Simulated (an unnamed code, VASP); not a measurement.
## K3RuW in VASP and in the unnamed code

```
K Ru W
1.0
     4.00096    2.30996    4.30107
    -4.00096    2.30996    4.30107
     0.00000   -4.61992    4.30107
K Ru W
3 1 1
Cartesian
  0.0000 2.3100 4.3011
  -2.0005 -1.1550 4.3011
  2.0005 -1.1550 4.3011
  0.0000 0.0000 0.0000
  0.0000 0.0000 6.4516
```

Alike in both runs: functional PBE; k mesh 3 × 3 × 3; occupations gaussian, width 0.2 eV; no spin polarisation.

The unnamed code relaxed the structure, and its values are those at the end. VASP's run is a single point on that final structure, the one shown.

|  | VASP | unnamed code |
| --- | --- | --- |
| version | VASP 6.6.1 | unnamed code |
| potentials or method | VASP PAW PBE potentials, release 64 (K_sv, Ru_pv, W_sv) | scalar-relativistic, plane waves, PAW |
| plane-wave cutoff (eV) | 500 | 420 |
| valence electrons in the cell | 55 | 57 |

|  | VASP | unnamed code | unnamed code less VASP |
| --- | --- | --- | --- |
| gap on the k mesh at the Fermi level (eV) | none | none | - |
| pressure (GPa) | -0.2 | -0.2 | 0.00 |

A gap of «none» marks a metal or a gap that the smearing closes. VASP's potentials hold 55 valence electrons a cell and the unnamed code's 57, so a difference there can come from the potentials and not from the codes.

Spin-orbit coupling is off throughout.

Time and hardware:

|  | VASP | unnamed code |
| --- | --- | --- |
| wall time | not given | 17 s |
| run on | 1 core | 1 thread |
| processor | Intel Xeon 6975P-C (Granite Rapids) | Intel Xeon 6975P-C (Granite Rapids) |
| launch command | `mpirun -np 1 vasp_std > vasp.out` | `dft run input.yaml --threads 1 --pin off --max-ram 2560MiB --backend cpu --events-out ev --progress --plain --runs-dir out` |

Each run was timed once on a shared host, so it is rough. The unnamed code's time covers its whole relaxation, of 10 steps. The unnamed code was a development build. These times show the scale of the cost.
